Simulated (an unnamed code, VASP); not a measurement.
## CoS in VASP and in the unnamed code

```xyz
2
Lattice="3.1098 0.0000 0.0000 0.0000 3.1098 0.0000 0.0000 0.0000 3.1098" Properties=species:S:1:pos:R:3 pbc="T T T"
Co    0.0000    0.0000    0.0000
S     1.5549    1.5549    1.5549
```

Alike in both runs: task single point; functional LDA; k mesh 6 × 6 × 6; occupations gaussian, width 0.05 eV; collinear spin; Hubbard terms Co d U = 5.0 eV, J = 0.5 eV.

|  | VASP | unnamed code |
| --- | --- | --- |
| version | VASP 6.6.1 | unnamed code |
| potentials or method | VASP PAW LDA potentials, release 64 (Co, S) | scalar-relativistic, plane waves, PAW |
| plane-wave cutoff (eV) | 600 | 420 |
| valence electrons in the cell | 15 | 23 |

|  | VASP | unnamed code | unnamed code less VASP |
| --- | --- | --- | --- |
| gap on the k mesh at the Fermi level (eV) | none | none | - |
| pressure (GPa) | -9.2 | -7.8 | +1.43 |
| net moment per atom (μB) | 1.38 | 1.38 | -0.008 |
| size of the moment on the site where the two differ most (μB) | 0.16 | 0.19 | +0.028 |

LDA's correlation is that of Perdew and Zunger in VASP and of Perdew and Wang (1992) in the unnamed code. Site moments also hang on the region over which each program counts them. The programs project onto different local orbitals, so the same U acts differently, and such runs can settle in different states. A gap of «none» marks a metal or a gap that the smearing closes. VASP's potentials hold 15 valence electrons a cell and the unnamed code's 23, so a difference there can come from the potentials and not from the codes. The unnamed code's warnings: filled band counts differ across k points.

How long it took:

- unnamed code: 4.3 s of wall time on 2 threads of an Arm Neoverse N1, started by `dft run input.yaml --threads 2 --pin off --max-ram 3072MiB --backend cpu --events-out ev --progress --plain --runs-dir out`.

Each time is that of a single run on a shared host, so it is rough. A time includes anything else that the run computed. The unnamed code was a development build.
